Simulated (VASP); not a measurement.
# PC (Fm-3m) in VASP: further runs

PC is run at these levels: r2SCAN; tasks: single point.

Everything below comes from runs of VASP 6.6.1. Logs are shortened: lines on timing, memory, paths and dates and some standing lists are left out, and cuts for length are marked.

### Step 1. The cell of the first run

The structure is cubic, space group Fm-3m (No. 225). Conventional cell: a = 4.608 Å, b = 4.608 Å, c = 4.608 Å, α = 90.00°, β = 90.00°, γ = 90.00°. C (site symmetry m-3m) has 6 P at 2.30 Å within 3.0 Å. Within 3.0 Å of P (site symmetry m-3m) lie 6 C at 2.30 Å.

### Step 2. Single point, r2SCAN, collinear spin

Contents of POSCAR:

```
PC
1.0
    0.0000000000      2.3041880000      2.3041880000
    2.3041880000      0.0000000000      2.3041880000
    2.3041880000      2.3041880000      0.0000000000
C P
1 1
Direct
    0.0000000000      0.0000000000      0.0000000000
    0.5000000000      0.5000000000      0.5000000000
```

Contents of INCAR.step1:

```
SYSTEM = PC
  ALGO = Normal
  EDIFF = 1E-5
  ENCUT = 660
  GGA = PE
  GGA_COMPAT = .FALSE.
  ISMEAR = -1
  ISPIN = 2
  LASPH = .TRUE.
  LCHARG = .FALSE.
  LREAL = .FALSE.
  LWAVE = .TRUE.
  MAGMOM = 2 3
  NBANDS = 16
  NELM = 200
  PREC = Accurate
  SIGMA = 0.1
```

Contents of INCAR.step2:

```
SYSTEM = PC
  ALGO = Normal
  EDIFF = 1E-6
  ENCUT = 660
  GGA_COMPAT = .FALSE.
  ISIF = 2
  ISMEAR = -1
  ISPIN = 2
  ISTART = 1
  LASPH = .TRUE.
  LCHARG = .FALSE.
  LMIXTAU = .TRUE.
  LORBIT = 11
  LREAL = .FALSE.
  LWAVE = .FALSE.
  MAGMOM = 2 3
  METAGGA = R2SCAN
  NBANDS = 16
  NELM = 200
  PREC = Accurate
  SIGMA = 0.1
```

Contents of KPOINTS:

```
k-points
0
G
  7 7 7
  0 0 0
```

Potentials or basis: VASP PAW PBE potentials, release 64 (C, P).

Launch:

```sh
cat potpaw_PBE.64/C/POTCAR potpaw_PBE.64/P/POTCAR > POTCAR
cp INCAR.step1 INCAR
mpirun -np 1 vasp_std > vasp.out
cp INCAR.step2 INCAR
mpirun -np 1 vasp_std > vasp.out
```

OUTCAR:

```text
SYSTEM = PC
   EDIFF = 1E-6
   ENCUT = 660
   ISIF = 2
   ISMEAR = -1
   ISPIN = 2
   ISTART = 1
   LASPH = .TRUE.
   LORBIT = 11
   LREAL = .FALSE.
   METAGGA = R2SCAN
   NELM = 200
   PREC = Accurate

 ion  position               nearest neighbor table
   1  0.000  0.000  0.000-   2 2.30   2 2.30   2 2.30   2 2.30   2 2.30   2 2.30
   2  0.500  0.500  0.500-   1 2.30   1 2.30   1 2.30   1 2.30   1 2.30   1 2.30

  LATTYP: Found a face centered cubic cell.
 ALAT       =     4.6083760000

  Lattice vectors:

 A1 = (   0.0000000000,   2.3041880000,   2.3041880000)
 A2 = (   2.3041880000,   0.0000000000,   2.3041880000)
 A3 = (   2.3041880000,   2.3041880000,   0.0000000000)

Analysis of symmetry for initial positions (statically):
=====================================================================
 Subroutine PRICEL returns:
 Original cell was already a primitive cell.

 Routine SETGRP: Setting up the symmetry group for a
 face centered cubic supercell.

 Subroutine GETGRP returns: Found 48 space group operations
 (whereof 48 operations were pure point group operations)
 out of a pool of 48 trial point group operations.

The static configuration has the point symmetry O_h .

Analysis of symmetry for dynamics (positions and initial velocities):
=====================================================================
 Subroutine PRICEL returns:
 Original cell was already a primitive cell.

 Routine SETGRP: Setting up the symmetry group for a
 face centered cubic supercell.

 Subroutine GETGRP returns: Found 48 space group operations
 (whereof 48 operations were pure point group operations)
 out of a pool of 48 trial point group operations.

The dynamic configuration has the point symmetry O_h .

Analysis of structural, dynamic, and magnetic symmetry:
=====================================================================
 Subroutine PRICEL returns:
 Original cell was already a primitive cell.

 Routine SETGRP: Setting up the symmetry group for a
 face centered cubic supercell.

 Subroutine GETGRP returns: Found 48 space group operations
 (whereof 48 operations were pure point group operations)
 out of a pool of 48 trial point group operations.

The overall configuration has the point symmetry O_h .

 Subroutine INISYM returns: Found 48 space group operations
 (whereof 48 operations are pure point group operations),
 and found     1 'primitive' translations

[... 116 lines left out ...]
   AEXX    =    0.0000 exact exchange contribution
   IVDW    =     0    specifies the selected vdW correction
   LEPSILON=     F    determine dielectric tensor
   LRPA    =     F    only Hartree local field effects (RPA)
 spin polarized calculation
  energy-cutoff  :      660.00
  volume of cell :       24.47
 maximum number of plane-waves:       952
   NGX = 13   NGY = 13   NGZ = 13

 number of electron       8.9999999 magnetization       0.0000008

 number of electron       8.9999999 magnetization      -0.0000001

 Free energy of the ion-electron system (eV)
  ---------------------------------------------------
  ext. energy  EPLUGINS =         0.00000000
  ---------------------------------------------------
  free energy    TOTEN  =       -15.34730007 eV

  energy without entropy =      -15.32421816  energy(sigma->0) =      -15.33575911

 E-fermi :   7.0527     XC(G=0): -11.8654

 val. band max:        6.7654807471   @ k =  -0.2857   0.2857   0.0000
 cond. band min:       7.0891988746   @ k =   0.2857   0.1429   0.0000
 fundamental gap:      0.3237181275
 Fermi energy:         7.0527278730

 spin component 1

 k-point     1 :       0.0000    0.0000    0.0000
  band No.  band energies     occupation
      1      -9.5729      1.00000
      2       5.8971      0.99999
      3       5.8985      0.99999
      4       5.8985      0.99999
      5       5.8985      0.99999
      6      13.2427      0.00000
[... 356 lines left out ...]
      2      -3.1178      1.00000
      3       0.3621      1.00000
      4       1.8285      1.00000
      5       7.4762      0.01428
      6      10.2888      0.00000
[... 8 lines left out ...]
     15      31.6813      0.00000
     16      33.7354      0.00000
 Fermi energy:         7.0527278730

 spin component 2

 k-point     1 :       0.0000    0.0000    0.0000
  band No.  band energies     occupation
      1      -9.5729      1.00000
      2       5.8971      0.99999
      3       5.8985      0.99999
      4       5.8985      0.99999
      5       5.8985      0.99999
      6      13.2427      0.00000
[... 357 lines left out ...]
      3       0.3621      1.00000
      4       1.8285      1.00000
      5       7.4762      0.01428
      6      10.2888      0.00000
[... 8 lines left out ...]
     15      31.6813      0.00000
     16      33.7354      0.00000

------------------------ aborting loop because EDIFF is reached ----------------------------------------

  FORCE on cell =-STRESS in cart. coord.  units (eV):
  Direction    XX          YY          ZZ          XY          YZ          ZX
  --------------------------------------------------------------------------------------
  -------------------------------------------------------------------------------------
  Total       -5.2604654     -5.2604654     -5.2604654      0.0000000      0.0000000      0.0000000
  in kB     -344.4696987   -344.4696987   -344.4696987      0.0000000      0.0000000      0.0000000
  external PRESSURE =    -344.4696987 kB  Pullay stress =       0.0000000 kB

 VOLUME and BASIS-vectors are now :
 -----------------------------------------------------------------------------
  energy-cutoff  :      660.00
  volume of cell :       24.47
      direct lattice vectors                 reciprocal lattice vectors
     0.000000000  2.304188000  2.304188000    -0.216996183  0.216996183  0.216996183
     2.304188000  0.000000000  2.304188000     0.216996183 -0.216996183  0.216996183
     2.304188000  2.304188000  0.000000000     0.216996183  0.216996183 -0.216996183

 POSITION                                       TOTAL-FORCE (eV/Angst)
 -----------------------------------------------------------------------------------
      0.00000      0.00000      0.00000         0.000000      0.000000      0.000000
      2.30419      2.30419      2.30419        -0.000000     -0.000000     -0.000000
 -----------------------------------------------------------------------------------
    total drift:                                0.000000      0.000000      0.000000

  FREE ENERGIE OF THE ION-ELECTRON SYSTEM (eV)
  ---------------------------------------------------
  free  energy   TOTEN  =       -15.3473000693 eV

  energy  without entropy=      -15.3242181580  energy(sigma->0) =      -15.33575911

 total charge

# of ion       s       p       d       tot
------------------------------------------
    1        0.907   1.230   0.000   2.138
    2        1.109   1.103   0.000   2.211
--------------------------------------------------
tot          2.016   2.333   0.000   4.349

 magnetization (x)

# of ion       s       p       d       tot
------------------------------------------
    1        0.000   0.000   0.000   0.000
    2       -0.000  -0.000   0.000  -0.000
--------------------------------------------------
tot          0.000  -0.000   0.000  -0.000
```

OUTCAR.step1:

```text
SYSTEM = PC
   EDIFF = 1E-5
   ENCUT = 660
   GGA = PE
   ISMEAR = -1
   ISPIN = 2
   LASPH = .TRUE.
   LREAL = .FALSE.
[... 993 lines left out ...]
      0.00000      0.00000      0.00000         0.000000      0.000000     -0.000000
      2.30419      2.30419      2.30419        -0.000000     -0.000000      0.000000
 -----------------------------------------------------------------------------------
    total drift:                                0.000000      0.000000      0.000000

  FREE ENERGIE OF THE ION-ELECTRON SYSTEM (eV)
  ---------------------------------------------------
  free  energy   TOTEN  =       -11.2739194034 eV

  energy  without entropy=      -11.2478664612  energy(sigma->0) =      -11.26089293
```

OSZICAR.step1:

```text
N       E                     dE             d eps       ncg     rms          rms(c)
DAV:   1     0.161643722189E+02    0.16164E+02   -0.49227E+03  1280   0.633E+02
DAV:   2    -0.787336145151E+01   -0.24038E+02   -0.22814E+02  1744   0.103E+02
DAV:   3    -0.864682217061E+01   -0.77346E+00   -0.77062E+00  1536   0.141E+01
DAV:   4    -0.864895730634E+01   -0.21351E-02   -0.21351E-02  1664   0.932E-01
DAV:   5    -0.864896354803E+01   -0.62417E-05   -0.62427E-05  1568   0.499E-02    0.110E+01
DAV:   6    -0.112255469785E+02   -0.25766E+01   -0.36634E+00  1400   0.596E+00    0.375E+00
DAV:   7    -0.112697852547E+02   -0.44238E-01   -0.19281E-01  1456   0.195E+00    0.176E+00
DAV:   8    -0.112723786526E+02   -0.25934E-02   -0.10788E-02  1552   0.439E-01    0.967E-01
DAV:   9    -0.112735344792E+02   -0.11558E-02   -0.65918E-03  1408   0.371E-01    0.206E-01
DAV:  10    -0.112738758761E+02   -0.34140E-03   -0.13773E-03  1520   0.138E-01    0.669E-02
DAV:  11    -0.112739032122E+02   -0.27336E-04   -0.29405E-04  1496   0.676E-02    0.327E-02
DAV:  12    -0.112739167520E+02   -0.13540E-04   -0.22902E-05  1384   0.270E-02    0.108E-02
DAV:  13    -0.112739194034E+02   -0.26514E-05   -0.95523E-06   752   0.104E-02
   1 F= -.11273919E+02 E0= -.11260893E+02  d E =-.260529E-01  mag=     0.0000
```

Run time: 89 s. Hardware: 1 thread of Intel Xeon (Emerald Rapids), shared host; peak memory 0.18 GiB.

Results:

```yaml
Free_energy: -15.3473 eV
Pressure: -34.4 GPa
Net_moment: 0.00 μB per cell
Valence_electrons_inside_the_program's_atomic_spheres: C 2.14; P 2.21
```

Levels at points of the mesh, in eV from the Fermi level:
Spin up:
| k point | band 1 | band 2 | band 3 | band 4 | band 5 | band 6 | band 7 | band 8 |
| --- | --- | --- | --- | --- | --- | --- | --- | --- |
| (0.00, 0.00, 0.00) | -16.63 | -1.16 | -1.15 | -1.15 | -1.15 | 6.19 | 6.19 | 6.19 |
Spin down:
```tsv
k point	band 2	band 3	band 4	band 5	band 6	band 7
(0.00, 0.00, 0.00)	-1.16	-1.15	-1.15	-1.15	6.19	6.19
```

Caveat: the cell stands under tension; the PAW data sets were made with another functional, which shifts forces and pressure a little.

[end of part 1 of 2]
